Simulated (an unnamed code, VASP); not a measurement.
## One calculation of CuCl, two programs

POSCAR

```
CuCl
1.0
    0.0000000000      2.7100000000      2.7100000000
    2.7100000000      0.0000000000      2.7100000000
    2.7100000000      2.7100000000      0.0000000000
Cu Cl
1 1
Direct
    0.0063913314      0.0063913314      0.0063913314
    0.2500000000      0.2500000000      0.2500000000
```

INCAR.step1

```
SYSTEM = CuCl
PREC = Accurate
ENCUT = 520
EDIFF = 1E-5
ISMEAR = -1
SIGMA = 0.05
LREAL = .False.
LASPH = .True.
NELM = 120
ALGO = Normal
ISIF = 2
LWAVE = .True.
LCHARG = .False.
NBANDS = 16
GGA = PE
GGA_COMPAT = .False.
```

Contents of INCAR.step2:

```
SYSTEM = CuCl
PREC = Accurate
ENCUT = 520
EDIFF = 1E-6
ISMEAR = -1
SIGMA = 0.05
LREAL = .False.
LASPH = .True.
NELM = 120
ALGO = Normal
ISIF = 2
LWAVE = .False.
LCHARG = .False.
GGA = PE
LHFCALC = .True.
HFSCREEN = 0.2079
PRECFOCK = Normal
NBANDS = 16
ISTART = 1
GGA_COMPAT = .False.
```

File KPOINTS:

```
Automatic mesh
0
Gamma
  4 4 4
  0 0 0
```

Input for the unnamed code:

```yaml
crystal:
  lattice:
    - [0.0, 2.71, 2.71]
    - [2.71, 0.0, 2.71]
    - [2.71, 2.71, 0.0]
  atoms:
    - { symbol: Cu, position: [0.0063913314, 0.0063913314, 0.0063913314] }
    - { symbol: Cl, position: [0.25, 0.25, 0.25] }
kpoints:
  mp_grid: { grid: [4, 4, 4] }
hamiltonian:
  xc: hse06
  pseudopotentials:
    kind: all_electron
    relativity: scalar
    datasets: crystal
    dataset_attempts: all
    nuclear_model: point
scf:
  occupations: { method: fermi_dirac, width: 0.05 }
  convergence: { dr2_threshold: "1e-9 eV" }
  max_iter: 400
  exx: { singularity: regularized }
  lower_state_search: "off"
output:
  forces: true
  stress: true
```

Alike in both runs: task single point; functional HSE06; k mesh 4 × 4 × 4; occupations fermi-dirac, width 0.05 eV; no spin polarisation.

|  | VASP | unnamed code |
| --- | --- | --- |
| version | VASP 6.6.1 | unnamed-code development build |
| potentials or method | VASP PAW PBE potentials, release 64 (Cu, Cl), cutoff 520 eV | plane waves, all-electron PAW datasets generated for the crystal |

|  | VASP | unnamed code | unnamed code less VASP |
| --- | --- | --- | --- |
| gap on the k mesh at the Fermi level (eV) | 2.28 | 2.32 | +0.038 |
| rms of the force components (eV/Å) | 0.086 | 0.085 | -0.0003 |

Atom by atom the forces differ by 0.000 eV/Å (rms over components). The unnamed code ran all-electron here, and VASP with PAW potentials.

The k mesh is coarse, so the values compare programs but aren't converged.

Command: `mpirun -np 1 vasp_std > vasp.out`.
